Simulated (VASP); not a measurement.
# Si: single point with r2SCAN

Si:

```
Si
1.0
    -3.57289    3.57289    3.32361
     3.57289   -3.57289    3.32361
     3.57289    3.57289   -3.32361
Si
8
Direct
  0.20140 0.20140 0.20140
  0.50000 0.00000 0.29860
  0.29860 0.50000 0.00000
  0.00000 0.29860 0.50000
  0.79860 0.79860 0.79860
  0.50000 0.00000 0.70140
  0.70140 0.50000 0.00000
  0.00000 0.70140 0.50000
```

This cell differs from its parent crystal: strain +0.0750 x Voigt [1, 1, 0, 0, 0, 0].

```
Program             : VASP 6.6.1
Task                : single point
Functional          : r2SCAN
Potentials or basis : VASP PAW PBE potentials, release 64 (Si)
Cutoff              : 520 eV
k mesh              : 8 × 8 × 8
Occupations         : gaussian, width 0.15 eV
Spin                : no spin polarisation
```

```yaml
Pressure: -10.7 GPa
Largest_force: 0.566 eV/Å
Band_gap_on_the_k_mesh: zero (bands 16 and 17 overlap by 0.03 eV)
```

Forces on the atoms (eV/Å):
```
Si  -0.345 -0.231 -0.386
Si   0.345  0.231 -0.386
Si  -0.345  0.231  0.386
Si   0.345 -0.231  0.386
Si   0.345  0.231  0.386
Si  -0.345 -0.231  0.386
Si   0.345 -0.231 -0.386
Si  -0.345  0.231 -0.386
```

Stress tensor (GPa, compression positive):
```
-13.76   0.00   0.00
  0.00 -13.55   0.00
  0.00   0.00  -4.86
```

Levels at points of the mesh, in eV from the Fermi level:
```tsv
k point	band 14	band 15	band 16	band 17	band 18	band 19
(0.00, 0.00, 0.00)	-1.72	-1.67	-0.48	1.21	1.27	2.66
(0.50, 0.00, 0.00)	-2.05	-1.57	-1.57	0.79	0.79	1.86
(0.50, 0.00, 0.50)	-1.92	-1.27	-1.27	0.31	0.31	1.97
(0.50, 0.50, 0.00)	-2.15	-1.14	-1.14	0.48	0.48	1.91
(0.50, 0.50, 0.50)	-0.67	-0.30	-0.06	0.25	1.94	2.25
```

It took 27 min on 1 thread of Intel(R) Xeon(R) Platinum 8259CL CPU @ 2.50GHz (Skylake/Cascade Lake), on a shared host, peak memory 0.54 GiB.

Caveat: the cell differs from its parent crystal (strain +0.0750 x Voigt [1, 1, 0, 0, 0, 0]); the stress differs along the axes, from -14 to -5 GPa; semilocal functionals underestimate gaps, and a narrow one can read as zero; the PAW data sets were made with another functional, which shifts forces and pressure a little.
